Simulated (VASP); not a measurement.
# Ge (I4_1/amd) in VASP: a series of runs, part 2 of 3

VASP 6.6.1.

### Step 4. Vibrations by perturbation theory, PBEsol

Input file INCAR:

```
PREC = Accurate
ENCUT = 520
EDIFF = 1E-8
ISMEAR = -1
SIGMA = 0.05
LREAL = False
LASPH = True
NELM = 80
ALGO = Normal
ISIF = 2
LWAVE = False
LCHARG = False
GGA = PS
IBRION = 8
NSW = 1
```

Input file KPOINTS:

```
Automatic mesh
0
Gamma
  8 8 8
```

Input file POSCAR:

```
Ge
1.0
   -2.5744897190      2.5744897190      1.3974126432
    2.5744897190     -2.5744897190      1.3974126432
    2.5744897190      2.5744897190     -1.3974126432
Ge
2
Direct
    0.5000000000      0.5000000000      0.0000000000
    0.2500000000      0.7500000000      0.5000000000
```

Potentials or basis: VASP PAW PBE potentials, release 64 (Ge_d).

Run with:

```sh
$ cat potpaw_PBE.64/Ge_d/POTCAR > POTCAR
$ mpirun -np 1 vasp_std > vasp.out
```

OUTCAR:

```text
PREC = Accurate
   ENCUT = 520
   EDIFF = 1E-8
   ISMEAR = -1
   LREAL = False
   LASPH = True
   NELM = 80
   ISIF = 2
   GGA = PS
   IBRION = 8
   NSW = 1

 ion  position               nearest neighbor table
   1  0.500  0.500  0.000-   2 2.67   2 2.67   2 2.67   2 2.67
   2  0.250  0.750  0.500-   1 2.67   1 2.67   1 2.67   1 2.67

  LATTYP: Found a body centered tetragonal cell.
 ALAT       =     5.1489794380
 C/A-ratio  =     0.5427920853

  Lattice vectors:

 A1 = (  -2.5744897190,   2.5744897190,   1.3974126432)
 A2 = (   2.5744897190,  -2.5744897190,   1.3974126432)
 A3 = (   2.5744897190,   2.5744897190,  -1.3974126432)

Analysis of symmetry for initial positions (statically):
=====================================================================
 Subroutine PRICEL returns:
 Original cell was already a primitive cell.

 Routine SETGRP: Setting up the symmetry group for a
 body centered tetragonal supercell.

 Subroutine GETGRP returns: Found 16 space group operations
 (whereof  8 operations were pure point group operations)
 out of a pool of 16 trial point group operations.

The static configuration has the point symmetry D_2d.
 The point group associated with its full space group is D_4h.

Analysis of symmetry for dynamics (positions and initial velocities):
=====================================================================
 Subroutine PRICEL returns:
 Original cell was already a primitive cell.

 Routine SETGRP: Setting up the symmetry group for a
 body centered tetragonal supercell.

 Subroutine GETGRP returns: Found 16 space group operations
[... 700 lines left out ...]

--------------------------------------- Ionic step        4  -------------------------------------------

------------------------ aborting loop because EDIFF is reached ----------------------------------------

[... ionic steps 5 to 5 ...]

--------------------------------------- Ionic step        6  -------------------------------------------

 Free energy of the ion-electron system (eV)
  ---------------------------------------------------
  ---------------------------------------------------
  free energy    TOTEN  =        -0.18304979 eV

  energy without entropy =       -0.18304979

------------------------ aborting loop because EDIFF is reached ----------------------------------------

 INTERNAL STRAIN TENSOR  FOR ION    1  DIRECTION 3   (eV/Angst):
 -----------------------------------------------------------------------------
    -2.85603  0.00000  0.00000
     0.00000  2.84744  0.00000
     0.00000  0.00000  0.00444

 INTERNAL STRAIN TENSOR FOR ION    2 for displacements in x,y,z  (eV/Angst):
          X           Y           Z          XY          YZ          ZX
  --------------------------------------------------------------------------------
  x     0.00000     0.00000     0.00000     0.00000     0.00000     1.38089
  y     0.00000     0.00000     0.00000     0.00000    -1.11927     0.00000
  z     2.85173    -2.85173     0.00000     0.00000     0.00000     0.00000

 SECOND DERIVATIVES (NOT SYMMETRIZED)
 ------------------------------------
               1X          1Y          1Z          2X          2Y          2Z
  1X    -3.721511    0.000000    0.000000    3.721511    0.000000    0.000000
  1Y     0.000000   -3.721511    0.000000    0.000000    3.721511    0.000000
  1Z     0.000000    0.000000   -0.671409    0.000000    0.000000    0.671409
  2X     3.721511    0.000000    0.000000   -3.721511    0.000000    0.000000
  2Y     0.000000    3.721511    0.000000    0.000000   -3.721511    0.000000
  2Z     0.000000    0.000000    0.671409    0.000000    0.000000   -0.671409

 Eigenvectors and eigenvalues of the dynamical matrix
 ----------------------------------------------------

   1 f  =    5.005266 THz    31.449012 2PiTHz  166.957693 cm-1    20.700106 meV
             X         Y         Z           dx          dy          dz
      0.000000  0.000000  1.397413    -0.691506   -0.147716    0.000000
      2.574490  0.000000  0.698706     0.691506    0.147716    0.000000
[... 11 lines left out ...]
   4 f  =    0.000000 THz     0.000001 2PiTHz    0.000004 cm-1     0.000000 meV
             X         Y         Z           dx          dy          dz
      0.000000  0.000000  1.397413     0.037385   -0.237626    0.664933
      2.574490  0.000000  0.698706     0.037385   -0.237626    0.664933

   5 f/i=    0.000000 THz     0.000000 2PiTHz    0.000002 cm-1     0.000000 meV
             X         Y         Z           dx          dy          dz
      0.000000  0.000000  1.397413     0.546561   -0.411848   -0.177911
      2.574490  0.000000  0.698706     0.546561   -0.411848   -0.177911

   6 f/i=    0.000000 THz     0.000000 2PiTHz    0.000002 cm-1     0.000000 meV
             X         Y         Z           dx          dy          dz
      0.000000  0.000000  1.397413     0.447072    0.523369    0.161899
      2.574490  0.000000  0.698706     0.447072    0.523369    0.161899

--------------------------------------------------------------------------------------------------------

 ELASTIC MODULI CONTR FROM IONIC RELAXATION (kBar)
 Direction    XX          YY          ZZ          XY          YZ          ZX
 --------------------------------------------------------------------------------
 XX        -523.8108    523.8108      0.0000      0.0000     -0.0000     -0.0000
 YY         523.8108   -523.8108      0.0000      0.0000      0.0000      0.0000
 ZZ           0.0000      0.0000      0.0000      0.0000      0.0000      0.0000
 XY           0.0000      0.0000      0.0000      0.0000      0.0000      0.0000
 YZ          -0.0000      0.0000      0.0000      0.0000    -14.5576     -0.0000
 ZX          -0.0000      0.0000      0.0000      0.0000     -0.0000    -22.1586
 --------------------------------------------------------------------------------
```

OSZICAR:

```text
N       E                     dE             d eps       ncg     rms          rms(c)
DAV:   1     0.151736328076E+03    0.15174E+03   -0.14995E+04  2222   0.445E+03
DAV:   2     0.832589042643E+01   -0.14341E+03   -0.14102E+03  2124   0.521E+02
[... 49 lines left out ...]
RMM:   8    -0.183049853421E+00    0.52634E-06   -0.15969E-08  6152   0.570E-04    0.155E-05
RMM:   9    -0.183049704999E+00    0.14842E-06   -0.18966E-08  6193   0.281E-04    0.643E-06
RMM:  10    -0.183049745131E+00   -0.40132E-07   -0.33614E-08  6459   0.149E-04    0.400E-06
RMM:  11    -0.183049761567E+00   -0.16435E-07   -0.58203E-09  6319   0.855E-05    0.238E-06
RMM:  12    -0.183049793615E+00   -0.32048E-07   -0.59067E-09  6240   0.571E-05    0.517E-07
RMM:  13    -0.183049790924E+00    0.26908E-08   -0.16139E-09  4350   0.369E-05    0.455E-07
 Linear response finished
```

stdout:

```text
POSCAR found type information on POSCAR Ge
 POSCAR found :  1 types and       2 ions
 scaLAPACK will be used
 -----------------------------------------------------------------------------
|                                                                             |
|                                                                             |
|     You enforced a specific xc type in the INCAR file but a different       |
|     I HOPE YOU KNOW WHAT YOU ARE DOING!                                     |
|                                                                             |
 -----------------------------------------------------------------------------

 LDA part: xc-table for (Slater+PW92), standard interpolation
 POSCAR, INCAR and KPOINTS ok, starting setup
 FFT: planning ... GRIDC
 FFT: planning ... GRID_SOFT
 FFT: planning ... GRID
 WAVECAR not read
 entering main loop
 Linear response reoptimize wavefunctions to high precision
 Linear response DOF=           2
 Linear response progress:
 first order change of Fermi-energy   0.15000E-04
 force on displaced ion       1 direction 1 :  -3.722  -0.000  -0.000
 Linear response progress:
 first order change of Fermi-energy  -0.44613E-04
 force on displaced ion       1 direction 3 :  -0.000   0.000  -0.671
 Linear response finished
```

Wall time 4.1 min (1 thread of Intel Xeon Platinum 8559C (Emerald Rapids), shared host); peak memory 0.32 GiB.

What came out:

```
Highest phonon frequency at Γ : 167 cm⁻¹
```

Phonon frequencies in cm⁻¹ (negative: imaginary):
```tsv
q point	frequencies
(0.000, 0.000, 0.000)	0 0 0 71 167 167
```

Caveat: the PAW data sets were made with another functional, which shifts forces and pressure a little.

### Step 5. Vibrations by perturbation theory, PBEsol

Input file INCAR:

```
SYSTEM = Ge
  ALGO = Normal
  EDIFF = 1E-8
  ENCUT = 520
  GGA = PS
  IBRION = 8
  ISIF = 2
  ISMEAR = -1
  LASPH = .True.
  LCHARG = .False.
  LREAL = .False.
  LWAVE = .False.
  NELM = 100
  NSW = 1
  PREC = Accurate
  SIGMA = 0.05
```

Input file KPOINTS:

```
k-points
0
Gamma
  10 10 10
  0 0 0
```

POSCAR is that of step 4.

Potentials or basis: VASP PAW PBE potentials, release 64 (Ge_d).

Run with:

```sh
$ cat potpaw_PBE.64/Ge_d/POTCAR > POTCAR
$ mpirun -np 1 vasp_std > vasp.out
```

OUTCAR:

```text
SYSTEM = Ge
   EDIFF = 1E-8
   ENCUT = 520
   GGA = PS
   IBRION = 8
   ISIF = 2
   ISMEAR = -1
   LASPH = .True.
   LREAL = .False.
   NELM = 100
   NSW = 1
   PREC = Accurate

 ion  position               nearest neighbor table
   1  0.500  0.500  0.000-   2 2.67   2 2.67   2 2.67   2 2.67
   2  0.250  0.750  0.500-   1 2.67   1 2.67   1 2.67   1 2.67

  LATTYP: Found a body centered tetragonal cell.
 ALAT       =     5.1489794380
 C/A-ratio  =     0.5427920853

  Lattice vectors:

 A1 = (  -2.5744897190,   2.5744897190,   1.3974126432)
 A2 = (   2.5744897190,  -2.5744897190,   1.3974126432)
 A3 = (   2.5744897190,   2.5744897190,  -1.3974126432)

Analysis of symmetry for initial positions (statically):
=====================================================================
 Subroutine PRICEL returns:
 Original cell was already a primitive cell.

 Routine SETGRP: Setting up the symmetry group for a
 body centered tetragonal supercell.

 Subroutine GETGRP returns: Found 16 space group operations
 (whereof  8 operations were pure point group operations)
 out of a pool of 16 trial point group operations.

The static configuration has the point symmetry D_2d.
 The point group associated with its full space group is D_4h.

Analysis of symmetry for dynamics (positions and initial velocities):
=====================================================================
 Subroutine PRICEL returns:
 Original cell was already a primitive cell.

 Routine SETGRP: Setting up the symmetry group for a
 body centered tetragonal supercell.

 Subroutine GETGRP returns: Found 16 space group operations
 (whereof  8 operations were pure point group operations)
 out of a pool of 16 trial point group operations.

The dynamic configuration has the point symmetry D_2d.
 The point group associated with its full space group is D_4h.

 Subroutine INISYM returns: Found 16 space group operations
 (whereof  8 operations are pure point group operations),
 and found     1 'primitive' translations

----------------------------------------------------------------------------------------

                                     Primitive cell

  volume of cell :      37.0482

  direct lattice vectors                    reciprocal lattice vectors
    -2.574489719  2.574489719  1.397412643     0.000000000  0.194213244  0.357804119
     2.574489719 -2.574489719  1.397412643     0.194213244  0.000000000  0.357804119
     2.574489719  2.574489719 -1.397412643     0.194213244  0.194213244  0.000000000

  length of vectors
     3.899840602  3.899840602  3.899840602     0.407114937  0.407114937  0.274659004

  position of ions in fractional coordinates (direct lattice)
     0.500000000  0.500000000  0.000000000
[... 131 lines left out ...]
 cond. band min:       6.6917848499   @ k =  -0.2000   0.3000   0.2000
 fundamental gap:      0.0248899779
 Fermi energy:         6.6914246698

 k-point     1 :       0.0000    0.0000    0.0000
  band No.  band energies     occupation
      1     -18.0131      2.00000
      2     -17.9680      2.00000
      3     -17.9374      2.00000
      4     -17.9357      2.00000
      5     -17.8294      2.00000
      6     -17.8294      2.00000
[... 481 lines left out ...]
      5     -17.8584      2.00000
      6     -17.8248      2.00000
[... 10 lines left out ...]
     17      12.3480      0.00000
     18      13.1230      0.00000

 [... further k-points ...]
[... 5 lines left out ...]
  --------------------------------------------------------------------------------------
  -------------------------------------------------------------------------------------
  Total       -0.1903197     -0.1903197     -0.1093045      0.0000000     -0.0000000      0.0000000
  in kB       -8.2305212     -8.2305212     -4.7269574      0.0000000     -0.0000000      0.0000000
  external PRESSURE =      -7.0626666 kB  Pullay stress =       0.0000000 kB

 VOLUME and BASIS-vectors are now :
 -----------------------------------------------------------------------------
  energy-cutoff  :      520.00
  volume of cell :       37.05
      direct lattice vectors                 reciprocal lattice vectors
    -2.574489719  2.574489719  1.397412643     0.000000000  0.194213244  0.357804119
     2.574489719 -2.574489719  1.397412643     0.194213244  0.000000000  0.357804119
     2.574489719  2.574489719 -1.397412643     0.194213244  0.194213244  0.000000000

 POSITION                                       TOTAL-FORCE (eV/Angst)
 -----------------------------------------------------------------------------------
      0.00000      0.00000      1.39741         0.000000     -0.000000     -0.000000
      2.57449      0.00000      0.69871        -0.000000      0.000000      0.000000
 -----------------------------------------------------------------------------------
    total drift:                                0.000000     -0.000000      0.000000

  FREE ENERGIE OF THE ION-ELECTRON SYSTEM (eV)
  ---------------------------------------------------
  free  energy   TOTEN  =        -9.5371025768 eV

  energy  without entropy=       -9.5307173699  energy(sigma->0) =       -9.53390997

[... ionic steps 2 to 3 ...]

--------------------------------------- Ionic step        4  -------------------------------------------

------------------------ aborting loop because EDIFF is reached ----------------------------------------

[... ionic steps 5 to 5 ...]

--------------------------------------- Ionic step        6  -------------------------------------------

 Free energy of the ion-electron system (eV)
  ---------------------------------------------------
  ---------------------------------------------------
  free energy    TOTEN  =        -0.18316799 eV

  energy without entropy =       -0.18316799

------------------------ aborting loop because EDIFF is reached ----------------------------------------

 INTERNAL STRAIN TENSOR  FOR ION    1  DIRECTION 3   (eV/Angst):
 -----------------------------------------------------------------------------
    -1.77799  0.00000  0.00000
     0.00000  1.77615  0.00000
     0.00000  0.00000 -0.00466

 INTERNAL STRAIN TENSOR FOR ION    2 for displacements in x,y,z  (eV/Angst):
          X           Y           Z          XY          YZ          ZX
  --------------------------------------------------------------------------------
  x     0.00000     0.00000     0.00000     0.00000     0.00000     1.46523
  y     0.00000     0.00000     0.00000     0.00000    -1.35659     0.00000
  z     1.77707    -1.77707     0.00000     0.00000     0.00000     0.00000

 SECOND DERIVATIVES (NOT SYMMETRIZED)
 ------------------------------------
               1X          1Y          1Z          2X          2Y          2Z
  1X    -4.054943    0.000000    0.000000    4.054943    0.000000    0.000000
  1Y     0.000000   -4.054943    0.000000    0.000000    4.054943    0.000000
  1Z     0.000000    0.000000   -0.613873    0.000000    0.000000    0.613873
  2X     4.054943    0.000000    0.000000   -4.054943    0.000000    0.000000
  2Y     0.000000    4.054943    0.000000    0.000000   -4.054943    0.000000
  2Z     0.000000    0.000000    0.613873    0.000000    0.000000   -0.613873

 Eigenvectors and eigenvalues of the dynamical matrix
 ----------------------------------------------------

   1 f  =    5.224682 THz    32.827648 2PiTHz  174.276647 cm-1    21.607541 meV
             X         Y         Z           dx          dy          dz
      0.000000  0.000000  1.397413     0.000000   -0.707107    0.000000
      2.574490  0.000000  0.698706     0.000000    0.707107    0.000000
[... 16 lines left out ...]
   5 f  =    0.000000 THz     0.000000 2PiTHz    0.000000 cm-1     0.000000 meV
             X         Y         Z           dx          dy          dz
      0.000000  0.000000  1.397413     0.000000    0.707107    0.000000
      2.574490  0.000000  0.698706     0.000000    0.707107    0.000000

   6 f/i=    0.000000 THz     0.000000 2PiTHz    0.000000 cm-1     0.000000 meV
             X         Y         Z           dx          dy          dz
      0.000000  0.000000  1.397413     0.000000    0.000000    0.707107
      2.574490  0.000000  0.698706     0.000000    0.000000    0.707107

--------------------------------------------------------------------------------------------------------

 ELASTIC MODULI CONTR FROM IONIC RELAXATION (kBar)
 Direction    XX          YY          ZZ          XY          YZ          ZX
 --------------------------------------------------------------------------------
 XX        -222.4721    222.4721      0.0000      0.0000      0.0000      0.0000
 YY         222.4721   -222.4721      0.0000      0.0000      0.0000      0.0000
 ZZ           0.0000      0.0000      0.0000      0.0000      0.0000      0.0000
 XY           0.0000      0.0000      0.0000      0.0000      0.0000      0.0000
 YZ           0.0000      0.0000      0.0000      0.0000    -19.6271      0.0000
 ZX           0.0000      0.0000      0.0000      0.0000      0.0000    -22.8966
 --------------------------------------------------------------------------------
```

It took 13 min on 1 thread of Intel Xeon Platinum 8259CL at 2.50GHz (Skylake/Cascade Lake), shared host; peak memory 0.46 GiB.

What came out:

| Quantity | Value |
| --- | --- |
| Highest phonon frequency at Γ | 174 cm⁻¹ |

Phonon frequencies in cm⁻¹ (negative: imaginary):
```
              q point       frequencies
(0.000, 0.000, 0.000)  0 0 0 68 174 174
```

Caveat: the PAW data sets were made with another functional, which shifts forces and pressure a little.

### Step 6. Elastic constants, PBEsol

Input file INCAR:

```
  PREC = Accurate
  ENCUT = 600
  EDIFF = 1E-8
  ISMEAR = -1
  SIGMA = 0.05
  LREAL = F
  LASPH = T
  NELM = 80
  ALGO = Normal
  ISIF = 3
  LWAVE = F
  LCHARG = F
  GGA = PS
  NBANDS = 21
  IBRION = 6
  NFREE = 2
  POTIM = 0.015
  NSW = 1
```

Input file KPOINTS:

```
regular mesh
0
Gamma
  8 8 8
```

POSCAR is that of step 5.

Potentials or basis: VASP PAW PBE potentials, release 64 (Ge_d).

Run with:

```sh
$ cat potpaw_PBE.64/Ge_d/POTCAR > POTCAR
$ mpirun -np 1 vasp_std > vasp.out
```

Run time: 9.6 min. Hardware: 1 thread of AMD EPYC 9R45 (Zen 5), shared host; peak memory 0.31 GiB.

It converged, with:

```
Voigt bulk modulus            : 76 GPa
Highest phonon frequency at Γ : 166 cm⁻¹
```

Phonon frequencies in cm⁻¹ (negative: imaginary):
| q point | frequencies |
| --- | --- |
| (0.000, 0.000, 0.000) | 0 0 0 69 166 166 |

Elastic tensor in Voigt notation (GPa, in the Cartesian axes of the cell as first typed):
```
 98  81  41   0   0   0
 81  98  41   0   0   0
 41  41 160   0   0   0
  0   0   0  31   0   0
  0   0   0   0  31   0
  0   0   0   0   0  59
```

Clamped-ion elastic tensor (GPa):
```
152  27  41   0   0   0
 27 152  41   0   0   0
 41  41 160   0   0   0
  0   0   0  32   0   0
  0   0   0   0  32   0
  0   0   0   0   0  59
```

On the elastic constants: the pressures along x, y and z are −2.3, −2.3 and 2.4 GPa, from the first "in kB" line of OUTCAR. That line isn't among those quoted here. By the convention of its IBRION = 6 tables, VASP leaves the pressure out of the nine constants of the upper-left block (C11, C12, …, C33). The slopes of stress against strain, which give the moduli and decide stability, include it. So each of those nine had the mean of the pressures along its two axes added, and the others, such as C44, are unchanged. For a stress that isn't hydrostatic this is approximate, and the constants may still be off by about 4.7 GPa. That makes C11 98 GPa in place of 101.

Caveat: the PAW data sets were made with another functional, which shifts forces and pressure a little.

(Part 2 of 3 ends here.)
